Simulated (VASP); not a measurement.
# Cd (P6_3/mmc) in VASP: notebook

The runs below take Cd through single point, with PBEsol.

Program: VASP 6.6.1. These are calculated values, not measurements. Logs are shortened: lines on timing, memory, paths and dates and some standing lists are left out, and cuts for length are marked.

**1. The cell of the first run**

The structure is hexagonal, space group P6_3/mmc (No. 194). Conventional cell: a = 2.962 Å, b = 2.962 Å, c = 5.501 Å, α = 90.00°, β = 90.00°, γ = 120.00°. Within 3.9 Å of Cd (site symmetry -6m2) lie 12 Cd at 2.96 to 3.24 Å.

**2. Single point, PBEsol**

Contents of INCAR:

```
SYSTEM = Cd
ALGO = Normal
EDIFF = 1E-6
ENCUT = 500
GGA = PS
GGA_COMPAT = .False.
ISIF = 2
ISMEAR = -1
LASPH = .True.
LCHARG = .False.
LREAL = .False.
LWAVE = .False.
NBANDS = 19
NELM = 120
PREC = Accurate
SIGMA = 0.05
```

Contents of KPOINTS:

```
k-points
0
Gamma
  13 13 6
  0 0 0
```

Contents of POSCAR:

```
Cd
1.0
    2.9618891793      0.0000000000      0.0000000000
   -1.4809445897      2.5650712725      0.0000000000
    0.0000000000      0.0000000000      5.5014945000
Cd
2
Direct
    0.3333333333      0.6666666667      0.2500000000
    0.6666666667      0.3333333333      0.7500000000
```

Potentials or basis: VASP PAW PBE potentials, release 64 (Cd).

The run is started by

```console
cat potpaw_PBE.64/Cd/POTCAR > POTCAR
mpirun -np 1 vasp_std > vasp.out
```

OUTCAR:

```text
SYSTEM = Cd
   EDIFF = 1E-6
   ENCUT = 500
   GGA = PS
   ISIF = 2
   ISMEAR = -1
   LASPH = .True.
   LREAL = .False.
   NELM = 120
   PREC = Accurate

 ion  position               nearest neighbor table
   1  0.333  0.667  0.250-   2 3.24   2 3.24   2 3.24   2 3.24   2 3.24   2 3.24
   2  0.667  0.333  0.750-   1 3.24   1 3.24   1 3.24   1 3.24   1 3.24   1 3.24

  LATTYP: Found a hexagonal cell.
 ALAT       =     2.9618891793
 C/A-ratio  =     1.8574275292

  Lattice vectors:

 A1 = (   2.9618891793,   0.0000000000,   0.0000000000)
 A2 = (  -1.4809445897,   2.5650712725,   0.0000000000)
 A3 = (   0.0000000000,   0.0000000000,   5.5014945000)

Analysis of symmetry for initial positions (statically):
=====================================================================
 Subroutine PRICEL returns:
 Original cell was already a primitive cell.

 Routine SETGRP: Setting up the symmetry group for a
 hexagonal supercell.

 Subroutine GETGRP returns: Found 24 space group operations
 (whereof 12 operations were pure point group operations)
 out of a pool of 24 trial point group operations.

The static configuration has the point symmetry D_3d.
 The point group associated with its full space group is D_6h.

Analysis of symmetry for dynamics (positions and initial velocities):
=====================================================================
 Subroutine PRICEL returns:
 Original cell was already a primitive cell.

 Routine SETGRP: Setting up the symmetry group for a
 hexagonal supercell.

 Subroutine GETGRP returns: Found 24 space group operations
 (whereof 12 operations were pure point group operations)
 out of a pool of 24 trial point group operations.

The dynamic configuration has the point symmetry D_3d.
 The point group associated with its full space group is D_6h.

 Subroutine INISYM returns: Found 24 space group operations
 (whereof 12 operations are pure point group operations),
 and found     1 'primitive' translations

----------------------------------------------------------------------------------------

                                     Primitive cell

  volume of cell :      41.7974

  direct lattice vectors                    reciprocal lattice vectors
     2.961889179  0.000000000  0.000000000     0.337622355  0.194926358  0.000000000
    -1.480944590  2.565071272  0.000000000     0.000000000  0.389852715  0.000000000
     0.000000000  0.000000000  5.501494500     0.000000000  0.000000000  0.181768790

[... 81 lines left out ...]
   ENCUT  =  500.0 eV  36.75 Ry    6.06 a.u.   5.40  5.40 10.03*2*pi/ulx,y,z
   NELM   =    120;   NELMIN=  2; NELMDL= -5     # of ELM steps
   EDIFF  = 0.1E-05   stopping-criterion for ELM
   LREAL  =      F    real-space projection
   EDIFFG = 0.1E-04   stopping-criterion for IOM
   NSW    =      0    number of steps for IOM
   IBRION =     -1    ionic relax: 0-MD 1-quasi-New 2-CG
   NFREE  =      0    steps in history (QN), initial steepest desc. (CG)
   ISIF   =      2    stress and relaxation
   ISYM   =      2    0-nonsym 1-usesym 2-fastsym
   POTIM  = 0.5000    time-step for ionic-motion
   TEBEG  =    0.0;   TEEND  =   0.0 temperature during run
   PSTRESS=    0.0 pullay stress
   NELECT =      24.0000    total number of electrons
   NUPDOWN=      -1.0000    fix difference up-down
   EMIN   =  10.00;   EMAX   =-10.00  energy-range for DOS
   EFERMI =   0.00;   METHOD = LEGACY
   ISMEAR =    -1;   SIGMA  =   0.05  broadening in eV -4-tet -1-fermi 0-gaus
   EFERMI_NEDOS =   21; number of points for ismear=-14 and -15
   IALGO  =     38    algorithm
   IMIX   =      4    mixing-type and parameters
     AMIX     =   0.40;   BMIX     =  1.00
     AMIX_MAG =   1.60;   BMIX_MAG =  1.00
  volume/ion in A,a.u.               =      20.90       141.03
  Fermi-wavevector in a.u.,A,eV,Ry     =   1.360700  2.571349 25.191235  1.851504
  Thomas-Fermi vector in A             =   2.487339
   LORBIT       =      0    0 simple, 1 ext, 2 COOP (PROOUT), +10 PAW based schemes
   GGA     = PS    functional components
   LHFCALC =     F    Hartree Fock is set to
   AEXX    =    0.0000 exact exchange contribution
   IVDW    =     0    specifies the selected vdW correction
   LEPSILON=     F    determine dielectric tensor
   LRPA    =     F    only Hartree local field effects (RPA)
 non-spin polarized calculation
  energy-cutoff  :      500.00
  volume of cell :       41.80
 maximum number of plane-waves:      1101
 NGX is ok and might be reduce to    24

 number of electron      24.0000002 magnetization

 Free energy of the ion-electron system (eV)
  ---------------------------------------------------
  ext. energy  EPLUGINS =         0.00000000
  ---------------------------------------------------
  free energy    TOTEN  =        -2.41310333 eV

  energy without entropy =       -2.41037028  energy(sigma->0) =       -2.41173680

 E-fermi :   3.0392     XC(G=0): -11.3873

 val. band max:        3.0203336897   @ k =   0.3077  -0.0000   0.0000
 cond. band min:       3.1127899445   @ k =   0.3077   0.3077   0.5000
 fundamental gap:      0.0924562548
 Fermi energy:         3.0392022877

 k-point     1 :       0.0000    0.0000    0.0000
  band No.  band energies     occupation
      1      -6.9349      2.00000
      2      -6.6276      2.00000
      3      -6.2417      2.00000
      4      -6.2417      2.00000
      5      -6.1815      2.00000
      6      -6.1815      2.00000
[... 505 lines left out ...]
      6      -5.9822      2.00000
[... 11 lines left out ...]
     18      16.9497      0.00000
     19      18.9228      0.00000

 [... further k-points ...]

------------------------ aborting loop because EDIFF is reached ----------------------------------------

  FORCE on cell =-STRESS in cart. coord.  units (eV):
  Direction    XX          YY          ZZ          XY          YZ          ZX
  --------------------------------------------------------------------------------------
  -------------------------------------------------------------------------------------
  Total        0.1206912      0.1206912      0.0581520     -0.0000000     -0.0000000      0.0000000
  in kB        4.6263381      4.6263381      2.2290830     -0.0000000     -0.0000000      0.0000000
  external PRESSURE =       3.8272531 kB  Pullay stress =       0.0000000 kB

 VOLUME and BASIS-vectors are now :
 -----------------------------------------------------------------------------
  energy-cutoff  :      500.00
  volume of cell :       41.80
      direct lattice vectors                 reciprocal lattice vectors
     2.961889179  0.000000000  0.000000000     0.337622355  0.194926358  0.000000000
    -1.480944590  2.565071272  0.000000000     0.000000000  0.389852715  0.000000000
     0.000000000  0.000000000  5.501494500     0.000000000  0.000000000  0.181768790

 POSITION                                       TOTAL-FORCE (eV/Angst)
 -----------------------------------------------------------------------------------
     -0.00000      1.71005      1.37537         0.000000      0.000000      0.000000
      1.48094      0.85502      4.12612        -0.000000      0.000000      0.000000
 -----------------------------------------------------------------------------------
    total drift:                                0.000000     -0.000000      0.000000

  FREE ENERGIE OF THE ION-ELECTRON SYSTEM (eV)
  ---------------------------------------------------
  free  energy   TOTEN  =        -2.4131033262 eV

  energy  without entropy=       -2.4103702829  energy(sigma->0) =       -2.41173680
```

OSZICAR:

```text
N       E                     dE             d eps       ncg     rms          rms(c)
DAV:   1     0.171706522820E+03    0.17171E+03   -0.12875E+04  3208   0.124E+03
DAV:   2     0.129350368073E+01   -0.17041E+03   -0.16480E+03  3327   0.330E+02
DAV:   3    -0.259343577518E+01   -0.38869E+01   -0.38795E+01  3689   0.570E+01
DAV:   4    -0.259978805025E+01   -0.63523E-02   -0.63519E-02  3496   0.218E+00
DAV:   5    -0.259980706289E+01   -0.19013E-04   -0.19012E-04  3574   0.117E-01    0.476E+00
DAV:   6    -0.242732890255E+01    0.17248E+00   -0.39734E-01  3489   0.783E+00    0.377E+00
DAV:   7    -0.241490520200E+01    0.12424E-01   -0.32351E-02  3530   0.169E+00    0.199E+00
DAV:   8    -0.241306835545E+01    0.18368E-02   -0.34412E-03  3374   0.728E-01    0.990E-02
DAV:   9    -0.241308231486E+01   -0.13959E-04   -0.22981E-05  3648   0.516E-02    0.450E-02
DAV:  10    -0.241310340941E+01   -0.21095E-04   -0.14753E-05  3419   0.407E-02    0.361E-03
DAV:  11    -0.241310332620E+01    0.83216E-07   -0.12707E-07  1865   0.357E-03
   1 F= -.24131033E+01 E0= -.24117368E+01  d E =-.273304E-02
```

Wall time 34 s (1 thread of Intel Xeon (Emerald Rapids), shared host); peak memory 0.19 GiB.

What came out:

```yaml
Free_energy: -2.4131 eV
Pressure: 0.4 GPa
Band_gap_on_the_k_mesh: zero (bands 12 and 13 overlap by 3.86 eV)
```

Caveat: the PAW data sets were made with another functional, which shifts forces and pressure a little.

**3. Single point, PBEsol**

This run uses another cell than the first one, of 21.15 Å³/atom.

Contents of INCAR:

```
  ALGO = Normal
  EDIFF = 1E-6
  ENCUT = 500
  GGA = PS
  GGA_COMPAT = False
  ISIF = 2
  ISMEAR = -1
  LASPH = True
  LCHARG = False
  LREAL = False
  LWAVE = False
  NBANDS = 19
  NELM = 120
  PREC = Accurate
  SIGMA = 0.05
```

Contents of KPOINTS:

```
k-points
0
Gamma
  13 13 6
```

Contents of POSCAR:

```
Cd
1.0
    2.9588769815      0.0000000000      0.0000000000
   -1.4794384908      2.5624626327      0.0000000000
    0.0000000000      0.0000000000      5.5799465150
Cd
2
Direct
    0.3333333333      0.6666666667      0.2500000000
    0.6666666667      0.3333333333      0.7500000000
```

Potentials or basis: VASP PAW PBE potentials, release 64 (Cd).

The run is started by

```console
cat potpaw_PBE.64/Cd/POTCAR > POTCAR
mpirun -np 1 vasp_std > vasp.out
```

Run time: 65 s. Hardware: 1 thread of Intel Xeon (Emerald Rapids), shared host; peak memory 0.19 GiB.

The run converged. Its results:

* Free energy: -2.4118 eV
* Pressure: -0.1 GPa
* Band gap on the k mesh: zero (bands 12 and 13 overlap by 4.11 eV)

Stress tensor (GPa, compression positive):
```
 0.19  0.00  0.00
 0.00  0.19  0.00
 0.00  0.00 -0.75
```

Levels at points of the mesh, in eV from the Fermi level:
```csv
k point,band 10,band 11,band 12,band 13,band 14,band 15
"(0.00, 0.00, 0.00)",-8.42,-8.42,-3.16,-3.01,10.67,14.55
"(0.00, 0.00, 0.50)",-8.54,-7.50,-7.50,3.76,3.76,14.88
```

Caveat: the PAW data sets were made with another functional, which shifts forces and pressure a little.

The gap in the log of VASP goes by the Fermi energy; the results here count the filled bands.